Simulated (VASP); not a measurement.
Wanted: the native input for a VASP 6.6.1 run.

```
Task                   : single point
Functional             : PBE
Potentials or basis    : VASP PAW PBE potentials, release 64 (Sc_sv, Tl_d, Cl)
Cutoff                 : 520 eV
k mesh                 : 8 × 8 × 8
Occupations            : gaussian, width 0.1 eV
Spin                   : collinear spin
Starting moments       : [0.91, 0.0, 0.19, 0.19, 0.19, 0.19] μB
Dipole correction      : no
Further INCAR settings : ALGO = Normal; EDIFF = 1e-06; NBANDS = 39
```

The structure of ScTlCl4 lies in POSCAR:

```
ScTlCl4
1.0
    0.0000000000      4.2358935664      4.2358935664
    4.2358935664      0.0000000000      4.2358935664
    4.2358935664      4.2358935664      0.0000000000
Sc Tl Cl
1 1 4
Direct
    0.0000000000      0.0000000000      0.0000000000
    0.7500000000      0.7500000000      0.7500000000
    0.8770283192      0.3743238936      0.3743238936
    0.3743238936      0.3743238936      0.3743238936
    0.3743238936      0.8770283192      0.3743238936
    0.3743238936      0.3743238936      0.8770283192
```

The cell was generated, and may not be a known phase.

These files were run (other wordings do the same):

INCAR

```
SYSTEM = ScTlCl4
ALGO = Normal ; EDIFF = 1E-6
ENCUT = 520 ; GGA = PE
ISIF = 2 ; ISMEAR = 0
ISPIN = 2 ; LASPH = .True.
LCHARG = .False. ; LMAXMIX = 4
LORBIT = 11 ; LREAL = .False.
LWAVE = .False. ; MAGMOM = 0.91 0 0.19 0.19 0.19 0.19
NBANDS = 39 ; NELM = 150
PREC = Accurate ; SIGMA = 0.1
```

KPOINTS

```
k-points
0
Gamma
  8 8 8
  0 0 0
```

Potentials or basis: VASP PAW PBE potentials, release 64 (Sc_sv, Tl_d, Cl).

Command:

```console
$ cat potpaw_PBE.64/Sc_sv/POTCAR potpaw_PBE.64/Tl_d/POTCAR potpaw_PBE.64/Cl/POTCAR > POTCAR
$ mpirun -np 1 vasp_std > vasp.out
```

Results of the run:

* Pressure: -0.4 GPa
* Largest force: 0.022 eV/Å
* Band gap on the k mesh: zero (filled and empty bands overlap)
* Net moment: 0.00 μB per cell
* Valence electrons inside the program's atomic spheres: Sc 8.95; Tl 11.08; Cl 5.05

Caveat: spin-orbit coupling is left out, which moves the levels of the heavy elements.

Run time: 23 min on 1 thread of Intel Xeon 8481C (shared host), peak memory 0.58 GiB.
